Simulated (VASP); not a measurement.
# MgBrF in VASP: further runs

The runs below take MgBrF through relaxation of cell and atoms, with PBE, PBEsol, LDA, r2SCAN.

Program: VASP 6.6.1. These are calculated values, not measurements. Logs are shortened: lines on timing, memory, paths and dates and some standing lists are left out, and cuts for length are marked.

### 1 The cell of the first run

The cell holds a slab with vacuum, 3 atoms: a = 3.192 Å, b = 3.192 Å, c = 18.000 Å, α = 90.00°, β = 90.00°, γ = 120.00°.

### 2 Relaxation of cell and atoms, PBE

File INCAR:

```
SYSTEM = MgBrF
PREC = Accurate ; ENCUT = 700
EDIFF = 1E-7 ; ISMEAR = -1
SIGMA = 0.02 ; LREAL = .FALSE.
LASPH = .TRUE. ; NELM = 120
ALGO = Normal ; ISIF = 3
LWAVE = .FALSE. ; LCHARG = .FALSE.
LDIPOL = .TRUE. ; IDIPOL = 3
DIPOL = 0.5 0.5 0.500 ; GGA = PE
IBRION = 2 ; NSW = 80
EDIFFG = -0.005 ; GGA_COMPAT = .FALSE.
NELMIN = 4 ; NELMDL = -8
LATTICE_CONSTRAINTS = .TRUE. .TRUE. .FALSE.
```

File KPOINTS:

```
Automatic mesh
0
G
  12 12 1
  0 0 0
```

File POSCAR:

```
MgBrF
1.0
    3.1916516400      0.0000000000      0.0000000000
   -1.5958258200      2.7640514003      0.0000000000
    0.0000000000      0.0000000000     18.0000000000
Mg F Br
1 1 1
Direct
    0.0000000000      0.0000000000      0.5000000000
    0.3333333333      0.6666666667      0.5720494130
    0.6666666667      0.3333333333      0.4279505870
```

Potentials or basis: VASP PAW PBE potentials, release 64 (Mg, F, Br).

Started as:

```
$ cat potpaw_PBE.64/Mg/POTCAR potpaw_PBE.64/F/POTCAR potpaw_PBE.64/Br/POTCAR > POTCAR
$ mpirun -np 1 vasp_std > vasp.out
```

OUTCAR:

```text
SYSTEM = MgBrF
   PREC = Accurate
   ENCUT = 700
   EDIFF = 1E-7
   ISMEAR = -1
   LREAL = .FALSE.
   LASPH = .TRUE.
   NELM = 120
   ISIF = 3
   GGA = PE
   IBRION = 2
   NSW = 80
   EDIFFG = -0.005
   NELMIN = 4
   NELMDL = -8

 ion  position               nearest neighbor table
   1  0.000  0.000  0.500-   2 2.25   3 2.25   3 2.25   2 2.25   3 2.25   2 2.25
   2  0.333  0.667  0.572-   1 2.25   1 2.25   1 2.25
   3  0.667  0.333  0.428-   1 2.25   1 2.25   1 2.25

  LATTYP: Found a hexagonal cell.
 ALAT       =     3.1916516400
 C/A-ratio  =     5.6397132364

  Lattice vectors:

 A1 = (   3.1916516400,   0.0000000000,   0.0000000000)
 A2 = (  -1.5958258200,   2.7640514003,   0.0000000000)
 A3 = (   0.0000000000,   0.0000000000,  18.0000000000)

Analysis of symmetry for initial positions (statically):
=====================================================================
 Subroutine PRICEL returns:
 Original cell was already a primitive cell.

 Routine SETGRP: Setting up the symmetry group for a
 hexagonal supercell.

 Subroutine GETGRP returns: Found  6 space group operations
 (whereof  6 operations were pure point group operations)
 out of a pool of 24 trial point group operations.

The static configuration has the point symmetry C_3v.

Analysis of symmetry for dynamics (positions and initial velocities):
=====================================================================
 Subroutine PRICEL returns:
 Original cell was already a primitive cell.

 Routine SETGRP: Setting up the symmetry group for a
 hexagonal supercell.

 Subroutine GETGRP returns: Found  6 space group operations
 (whereof  6 operations were pure point group operations)
 out of a pool of 24 trial point group operations.

The dynamic configuration has the point symmetry C_3v.

 Subroutine INISYM returns: Found  6 space group operations
 (whereof  6 operations are pure point group operations),
 and found     1 'primitive' translations

----------------------------------------------------------------------------------------

                                     Primitive cell

  volume of cell :     158.7940

  direct lattice vectors                    reciprocal lattice vectors
     3.191651640  0.000000000  0.000000000     0.313317402  0.180893886  0.000000000
    -1.595825820  2.764051400  0.000000000     0.000000000  0.361787773  0.000000000
     0.000000000  0.000000000 18.000000000     0.000000000  0.000000000  0.055555556

  length of vectors
     3.191651640  3.191651640 18.000000000     0.361787773  0.361787773  0.055555556

  position of ions in fractional coordinates (direct lattice)
     0.000000000  0.000000000  0.500000000
     0.333333333  0.666666667  0.572049413
     0.666666667  0.333333333  0.427950587

  ion indices of the primitive-cell ions
   primitive index   ion index
                 1           1
                 2           2
                 3           3

----------------------------------------------------------------------------------------

 KPOINTS: Automatic mesh

Automatic generation of k-mesh.
 Grid dimensions read from file:
 generate k-points for:   12   12    1

 Generating k-lattice:

  Cartesian coordinates                     Fractional coordinates (reciprocal lattice)
     0.026109784  0.015074491  0.000000000     0.083333333  0.000000000  0.000000000
     0.000000000  0.030148981  0.000000000     0.000000000  0.083333333  0.000000000
     0.000000000  0.000000000  0.055555556     0.000000000  0.000000000  1.000000000

  Length of vectors
     0.030148981  0.030148981  0.055555556

  Shift w.r.t. Gamma in fractional coordinates (k-lattice)
     0.000000000  0.000000000  0.000000000

 Subroutine IBZKPT returns following result:
 ===========================================

 Found     19 irreducible k-points:

[... 31 lines left out ...]
   ISTART =      0    job   : 0-new  1-cont  2-samecut
   ICHARG =      2    charge: 1-file 2-atom 10-const
   ISPIN  =      1    spin polarized calculation?
   LNONCOLLINEAR =      F non collinear calculations
   LSORBIT =      F    spin-orbit coupling
   LASPH  =      T    aspherical Exc in radial PAW
   ENCUT  =  700.0 eV  51.45 Ry    7.17 a.u.   6.89  6.89 38.83*2*pi/ulx,y,z
   NELM   =    120;   NELMIN=  4; NELMDL= -8     # of ELM steps
   EDIFF  = 0.1E-06   stopping-criterion for ELM
   LREAL  =      F    real-space projection
   EDIFFG = -.5E-02   stopping-criterion for IOM
   NSW    =     80    number of steps for IOM
   IBRION =      2    ionic relax: 0-MD 1-quasi-New 2-CG
   NFREE  =      1    steps in history (QN), initial steepest desc. (CG)
   ISIF   =      3    stress and relaxation
   ISYM   =      2    0-nonsym 1-usesym 2-fastsym
   POTIM  = 0.5000    time-step for ionic-motion
   TEBEG  =    0.0;   TEEND  =   0.0 temperature during run
   PSTRESS=    0.0 pullay stress
   NELECT =      16.0000    total number of electrons
   NUPDOWN=      -1.0000    fix difference up-down
   EMIN   =  10.00;   EMAX   =-10.00  energy-range for DOS
   EFERMI =   0.00;   METHOD = LEGACY
   ISMEAR =    -1;   SIGMA  =   0.02  broadening in eV -4-tet -1-fermi 0-gaus
   EFERMI_NEDOS =   21; number of points for ismear=-14 and -15
   IALGO  =     38    algorithm
   IMIX   =      4    mixing-type and parameters
     AMIX     =   0.40;   BMIX     =  1.00
     AMIX_MAG =   1.60;   BMIX_MAG =  1.00
  volume/ion in A,a.u.               =      52.93       357.20
  Fermi-wavevector in a.u.,A,eV,Ry     =   0.761793  1.439579  7.895843  0.580328
  Thomas-Fermi vector in A             =   1.861111
   LORBIT       =      0    0 simple, 1 ext, 2 COOP (PROOUT), +10 PAW based schemes
   GGA     = PE    functional components
   LHFCALC =     F    Hartree Fock is set to
   AEXX    =    0.0000 exact exchange contribution
   IVDW    =     0    specifies the selected vdW correction
   LEPSILON=     F    determine dielectric tensor
   LRPA    =     F    only Hartree local field effects (RPA)
 conjugate gradient relaxation of ions
 non-spin polarized calculation
  energy-cutoff  :      700.00
  volume of cell :      158.79
 maximum number of plane-waves:      6699
 NGX is ok and might be reduce to    28
   NGX = 13   NGY = 13   NGZ = 77

--------------------------------------- Ionic step        1  -------------------------------------------

 number of electron      15.9999996 magnetization

 Free energy of the ion-electron system (eV)
  ---------------------------------------------------
  ext. energy  EPLUGINS =         0.00000000
  ---------------------------------------------------
  free energy    TOTEN  =        -9.89597769 eV

  energy without entropy =       -9.89597769  energy(sigma->0) =       -9.89597769

------------------------ aborting loop because EDIFF is reached ----------------------------------------

  FORCE on cell =-STRESS in cart. coord.  units (eV):
  Direction    XX          YY          ZZ          XY          YZ          ZX
  --------------------------------------------------------------------------------------
  -------------------------------------------------------------------------------------
  Total        8.7899752      8.7899752      3.0612139      0.0000000      0.0000000     -0.0000000
  in kB       88.6878509     88.6878509     30.8866037      0.0000000      0.0000000     -0.0000000
  external PRESSURE =      69.4207685 kB  Pullay stress =       0.0000000 kB
[... 18 lines left out ...]
  FREE ENERGIE OF THE ION-ELECTRON SYSTEM (eV)
  ---------------------------------------------------
  free  energy   TOTEN  =        -9.8959776911 eV

  energy  without entropy=       -9.8959776911  energy(sigma->0) =       -9.89597769

 dipolmoment           0.000000      0.000000      0.002409 electrons x Angstroem

--------------------------------------- Ionic step        2  -------------------------------------------

 number of electron      16.0000001 magnetization

------------------------ aborting loop because EDIFF is reached ----------------------------------------
[... 63 lines left out ...]
  FREE ENERGIE OF THE ION-ELECTRON SYSTEM (eV)
  ---------------------------------------------------
  free  energy   TOTEN  =       -11.7370164936 eV

  energy  without entropy=      -11.7370164936  energy(sigma->0) =      -11.73701649

[... ionic steps 4 to 10 ...]

--------------------------------------- Ionic step       11  -------------------------------------------

 number of electron      15.9999999 magnetization

------------------------ aborting loop because EDIFF is reached ----------------------------------------
[... 69 lines left out ...]
--------------------------------------- Ionic step       13  -------------------------------------------

 number of electron      15.9999999 magnetization

 dipolmoment           0.000000      0.000000     -0.083902 electrons x Angstroem

 Free energy of the ion-electron system (eV)
  ---------------------------------------------------
  ext. energy  EPLUGINS =         0.00000000
  ---------------------------------------------------
  free energy    TOTEN  =       -11.81736613 eV

  energy without entropy =      -11.81736613  energy(sigma->0) =      -11.81736613

 E-fermi :  -3.2211     XC(G=0):  -3.0618

 val. band max:       -3.7054919101   @ k =   0.0000   0.0000   0.0000
 cond. band min:      -0.8273863180   @ k =   0.0000   0.0000   0.0000
 fundamental gap:      2.8781055921
 Fermi energy:        -3.2210518992

 k-point     1 :       0.0000    0.0000    0.0000
  band No.  band energies     occupation
      1     -26.7585      2.00000
      2     -18.0032      2.00000
      3      -8.5000      2.00000
      4      -8.2267      2.00000
      5      -8.2267      2.00000
      6      -6.2311      2.00000
      7      -3.7055      2.00000
      8      -3.7055      2.00000
      9      -0.8274      0.00000
     10       1.5064      0.00000
     11       2.1494      0.00000
     12       3.0053      0.00000
[... 258 lines left out ...]
      1     -26.6583      2.00000
      2     -17.1211      2.00000
      3      -9.0285      2.00000
      4      -8.9306      2.00000
      5      -8.2102      2.00000
      6      -6.6935      2.00000
      7      -6.1616      2.00000
      8      -5.3454      2.00000
      9       2.7754      0.00000
     10       3.8953      0.00000
     11       4.0410      0.00000
     12       4.6207      0.00000

------------------------ aborting loop because EDIFF is reached ----------------------------------------

 vacuum level on the upper side and lower side of the slab       (xc-potential included)        -0.704         0.686

  FORCE on cell =-STRESS in cart. coord.  units (eV):
  Direction    XX          YY          ZZ          XY          YZ          ZX
  --------------------------------------------------------------------------------------
  -------------------------------------------------------------------------------------
  Total        0.0016632      0.0016632     -0.0625495      0.0000000      0.0000000      0.0000000
  in kB        0.0139139      0.0139139     -0.5232800      0.0000000      0.0000000      0.0000000
  external PRESSURE =      -0.1651508 kB  Pullay stress =       0.0000000 kB
[... 18 lines left out ...]
  FREE ENERGIE OF THE ION-ELECTRON SYSTEM (eV)
  ---------------------------------------------------
  free  energy   TOTEN  =       -11.8173661320 eV

  energy  without entropy=      -11.8173661320  energy(sigma->0) =      -11.81736613

 reached required accuracy - stopping structural energy minimisation

 vacuum level on the upper side and lower side of the slab         1.446         2.873
```

Wall time 6.2 min (1 thread of Intel Xeon 6975P-C (Granite Rapids), shared host); peak memory 0.42 GiB.

Results:

```
Free energy                           : -11.8174 eV
Relaxed cell                          : a = 3.505 Å, b = 3.505 Å, c = 18.000 Å, α = 90.00°, β = 90.00°, γ = 120.00°
Space group after relaxing (to 0.1 Å) : P3m1 (No. 156)
Energy gained by relaxing             : 640.5 meV/atom
Ionic steps                           : 13
Largest force after relaxing          : 0.004 eV/Å
Band gap on the k mesh                : 2.88 eV
```

Forces on the atoms (eV/Å):
```
Mg   0.000  0.000  0.000
F    0.000  0.000 -0.004
Br   0.000  0.000  0.004
```

Step by step:
| step | energy change (eV) | largest force (eV/Å) | pressure (GPa) | volume (Å³) |
| --- | --- | --- | --- | --- |
| 1 | 0.0000 | 7.2349 | 6.94 | 158.79 |
| 2 | -1.6247 | 1.4673 | -2.03 | 206.86 |
| 3 | -1.8410 | 0.9257 | -0.67 | 190.37 |
| 4 | -1.8420 | 0.8849 | -0.79 | 191.38 |
| 5 | -1.8890 | 0.4917 | -0.42 | 188.96 |
| 6 | -1.9045 | 0.3513 | -0.02 | 186.62 |
| 7 | -1.9158 | 0.1701 | 0.03 | 188.25 |
| 8 | -1.9206 | 0.0599 | 0.10 | 190.09 |
| 9 | -1.9206 | 0.0713 | 0.10 | 190.22 |
| 10 | -1.9213 | 0.0173 | -0.06 | 191.91 |
| 11 | -1.9214 | 0.0127 | -0.03 | 191.58 |
| 12 | -1.9214 | 0.0129 | -0.02 | 191.55 |
| 13 | -1.9214 | 0.0041 | -0.02 | 191.51 |

Final structure:
```cif
data_structure
_symmetry_space_group_name_H-M 'P 1'
_symmetry_Int_Tables_number 1
_cell_length_a 3.5051
_cell_length_b 3.5051
_cell_length_c 18.0000
_cell_angle_alpha 90.000
_cell_angle_beta 90.000
_cell_angle_gamma 120.000
_cell_volume 191.51
loop_
_atom_site_label
_atom_site_type_symbol
_atom_site_fract_x
_atom_site_fract_y
_atom_site_fract_z
_atom_site_occupancy
Mg1 Mg 0.00000 0.00000 0.51492 1
F1 F 0.33333 0.66667 0.56116 1
Br1 Br 0.66667 0.33333 0.42392 1
```

Caveat: the volume moved by over 15 % at a fixed basis, so the end points are rough; the relaxation moved the vacuum too, so the length across it says nothing of the material.

### 3 Relaxation of cell and atoms, PBEsol

This run uses another cell than the first one.

File INCAR:

```
SYSTEM = MgBrF
PREC = Accurate
ENCUT = 700
EDIFF = 1E-7
ISMEAR = -1
SIGMA = 0.02
LREAL = .False.
LASPH = .True.
NELM = 120
ALGO = Normal
ISIF = 3
LWAVE = .False.
LCHARG = .False.
LDIPOL = .True.
IDIPOL = 3
DIPOL = 0.5 0.5 0.310
GGA = PS
IBRION = 2
NSW = 80
EDIFFG = -0.005
GGA_COMPAT = .False.
NELMIN = 4
NELMDL = -8
LATTICE_CONSTRAINTS = .TRUE. .TRUE. .FALSE.
```

File KPOINTS:

```
regular mesh
0
Gamma
  12 12 1
  0 0 0
```

File POSCAR:

```
MgBrF
1.0
    3.5130062217      0.0000000000      0.0000000000
   -1.7565031108      3.0423526316      0.0000000000
    0.0000000000      0.0000000000     28.9875577360
Mg F Br
1 1 1
Direct
    0.0000000000      0.0000000000      0.3197496057
    0.3333333333      0.6666666667      0.3484434112
    0.6666666667      0.3333333333      0.2632410917
```

Potentials or basis: VASP PAW PBE potentials, release 64 (Mg, F, Br).

Started as:

```
$ cat potpaw_PBE.64/Mg/POTCAR potpaw_PBE.64/F/POTCAR potpaw_PBE.64/Br/POTCAR > POTCAR
$ mpirun -np 1 vasp_std > vasp.out
```

It took 6.5 min on 1 thread of Intel Xeon 6975P-C (Granite Rapids), shared host; peak memory 0.65 GiB.

Results (log left out):

- Free energy: -12.4130 eV
- Relaxed cell: a = 3.458 Å, b = 3.458 Å, c = 28.988 Å, α = 90.00°, β = 90.00°, γ = 120.00°
- Space group after relaxing (to 0.1 Å): P3m1 (No. 156)
- Energy gained by relaxing: 5.0 meV/atom
- Ionic steps: 8
- Band gap on the k mesh: 2.78 eV

The path:
```csv
step,energy change (eV),largest force (eV/Å),pressure (GPa),volume (Å³)
1,0.0000,0.1899,-0.38,309.81
2,-0.0147,0.0554,-0.03,301.27
3,-0.0148,0.0631,0.00,300.61
4,-0.0150,0.0152,-0.01,300.38
5,-0.0150,0.0111,-0.01,300.32
6,-0.0150,0.0110,-0.01,300.32
7,-0.0150,0.0076,-0.01,300.26
8,-0.0150,0.0007,-0.01,300.11
```

Final structure:
```cif
data_structure
_symmetry_space_group_name_H-M 'P 1'
_symmetry_Int_Tables_number 1
_cell_length_a 3.4576
_cell_length_b 3.4576
_cell_length_c 28.9876
_cell_angle_alpha 90.000
_cell_angle_beta 90.000
_cell_angle_gamma 120.000
_cell_volume 300.11
loop_
_atom_site_label
_atom_site_type_symbol
_atom_site_fract_x
_atom_site_fract_y
_atom_site_fract_z
_atom_site_occupancy
Mg1 Mg 0.00000 0.00000 0.31981 1
F1 F 0.33333 0.66667 0.34819 1
Br1 Br 0.66667 0.33333 0.26344 1
```

Levels at points of the mesh, in eV from the valence-band top:
| k point | band 5 | band 6 | band 7 | band 8 | band 9 | band 10 | band 11 | band 12 |
| --- | --- | --- | --- | --- | --- | --- | --- | --- |
| (0.00, 0.00, 0.00) | -4.82 | -2.73 | 0.00 | 0.00 | 2.78 | 4.95 | 5.36 | 5.92 |
| (0.50, 0.00, 0.00) | -5.02 | -3.64 | -1.90 | -0.96 | 5.51 | 6.56 | 7.05 | 7.69 |

Caveat: the relaxation moved the vacuum too, so the length across it says nothing of the material; the PAW data sets were made with another functional, which shifts forces and pressure a little.

### 4 Relaxation of cell and atoms, LDA

This run uses another cell than the first one.

File INCAR:

```
  PREC = Accurate
  ENCUT = 700
  EDIFF = 1E-7
  ISMEAR = -1
  SIGMA = 0.02
  LREAL = F
  LASPH = T
  NELM = 120
  ALGO = Normal
  ISIF = 3
  LWAVE = F
  LCHARG = F
  LDIPOL = T
  IDIPOL = 3
  DIPOL = 0.5 0.5 0.310
  GGA = CA
  IBRION = 2
  NSW = 80
  EDIFFG = -0.005
  GGA_COMPAT = F
  NELMIN = 4
  NELMDL = -8
  LATTICE_CONSTRAINTS = .TRUE. .TRUE. .FALSE.
```

File KPOINTS:

```
regular mesh
0
Gamma
  12 12 1
```

POSCAR is that of step 3.

Potentials or basis: VASP PAW LDA potentials, release 64 (Mg, F, Br).

Started as:

```
$ cat potpaw_LDA.64/Mg/POTCAR potpaw_LDA.64/F/POTCAR potpaw_LDA.64/Br/POTCAR > POTCAR
$ mpirun -np 1 vasp_std > vasp.out
```

Wall time 5 min (1 thread of Intel Xeon 6975P-C (Granite Rapids), shared host); peak memory 0.51 GiB.

Results (log left out):

```yaml
Free_energy: -13.2420 eV
Relaxed_cell: a = 3.400 Å, b = 3.400 Å, c = 28.988 Å, α = 90.00°, β = 90.00°, γ = 120.00°
Space_group_after_relaxing_to_0.1_Å: P3m1 (No. 156)
Energy_gained_by_relaxing: 24.0 meV/atom
Ionic_steps: 5
Band_gap_on_the_k_mesh: 2.45 eV
```

The path:
| step | energy change (eV) | largest force (eV/Å) | pressure (GPa) | volume (Å³) |
| --- | --- | --- | --- | --- |
| 1 | 0.0000 | 0.4396 | -0.83 | 309.81 |
| 2 | -0.0711 | 0.1318 | -0.06 | 291.53 |
| 3 | -0.0713 | 0.1432 | 0.00 | 290.49 |
| 4 | -0.0721 | 0.0151 | -0.01 | 290.23 |
| 5 | -0.0721 | 0.0008 | -0.01 | 290.20 |

Final structure:
```
Mg F Br
1.0
     3.39996    0.00000    0.00000
    -1.69998    2.94445    0.00000
     0.00000    0.00000   28.98756
Mg F Br
1 1 1
Direct
  0.00000 0.00000 0.31994
  0.33333 0.66667 0.34760
  0.66667 0.33333 0.26389
```

Levels at points of the mesh, in eV from the valence-band top:
```csv
k point,band 6,band 7,band 8,band 9,band 10,band 11
"(0.00, 0.00, 0.00)",-3.01,0.00,0.00,2.45,4.87,5.25
"(0.50, 0.00, 0.00)",-3.98,-2.08,-1.04,5.31,6.43,6.78
```

Caveat: the relaxation moved the vacuum too, so the length across it says nothing of the material.

(Continued in part 2 of 2.)
